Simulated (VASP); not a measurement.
A run of VASP 6.6.1:

File INCAR:

```
SYSTEM = Sr2TeS
  ALGO = Normal
  EDIFF = 1E-6
  ENCUT = 500
  GGA = PE
  GGA_COMPAT = .FALSE.
  ISIF = 2
  ISMEAR = 0
  IVDW = 12
  LASPH = .TRUE.
  LCHARG = .TRUE.
  LELF = .TRUE.
  LREAL = .FALSE.
  LVHAR = .TRUE.
  LWAVE = .FALSE.
  NBANDS = 24
  NELM = 120
  PREC = Accurate
  SIGMA = 0.01
```

KPOINTS

```
k-points
0
G
  4 4 4
  0 0 0
```

POSCAR

```
Sr2TeS
1.0
    4.5333613764      0.0000000000      0.0000000000
    0.0000000000      4.5333613764      0.0000000000
    0.0000000000      0.0000000000      6.4137235356
S Sr Te
1 2 1
Direct
    0.0000000000      0.0000000000      0.0000000000
    0.0000000000      0.0000000000      0.5000000000
    0.5000000000      0.5000000000      0.0000000000
    0.5000000000      0.5000000000      0.5000000000
```

Potentials or basis: VASP PAW PBE potentials, release 64 (S, Sr_sv, Te).

Run with:

```sh
$ cat potpaw_PBE.64/S/POTCAR potpaw_PBE.64/Sr_sv/POTCAR potpaw_PBE.64/Te/POTCAR > POTCAR
$ mpirun -np 1 vasp_std > vasp.out
```

Hardware: 1 thread of Intel Xeon 8481C (shared host).

How long does it take, and how much memory?

It took 27 s on 1 thread of Intel Xeon 8481C (shared host), peak memory 0.27 GiB. Counts: scf iterations 14, k points 18.
